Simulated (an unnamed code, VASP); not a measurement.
# Yb: VASP beside the unnamed code

```
Yb
1.0
     0.00000    4.05450    4.05450
     4.05450    0.00000    4.05450
     4.05450    4.05450    0.00000
Yb
2
Direct
  0.12500 0.12500 0.12500
  0.87500 0.87500 0.87500
```

Alike in both runs: task single point; functional PBEsol; k mesh 8 × 8 × 8; occupations fermi-dirac, width 0.1 eV; no spin polarisation.

|  | VASP | unnamed code |
| --- | --- | --- |
| version | VASP 6.6.1 | unnamed code |
| potentials or method | VASP PAW PBE potentials, release 64 (Yb) | plane waves (420 eV) with PAW, scalar-relativistic |
| plane-wave cutoff (eV) | 520 | 420 |
| valence electrons in the cell | 48 | 48 |

|  | VASP | unnamed code | unnamed code less VASP |
| --- | --- | --- | --- |
| pressure (GPa) | 1.0 | 0.3 | -0.63 |

VASP's potentials were made for PBE, not for PBEsol, and the unnamed code warns of the same on its side.

Spin-orbit coupling is off throughout.

Time and hardware:

- unnamed code: 5.8 s of wall time on 2 threads of an Intel Xeon Platinum 8259CL (Skylake/Cascade Lake).

Each time is that of a single run on a host shared with other jobs, which can slow it. A time includes anything else that the run computed. The unnamed code was a development build.
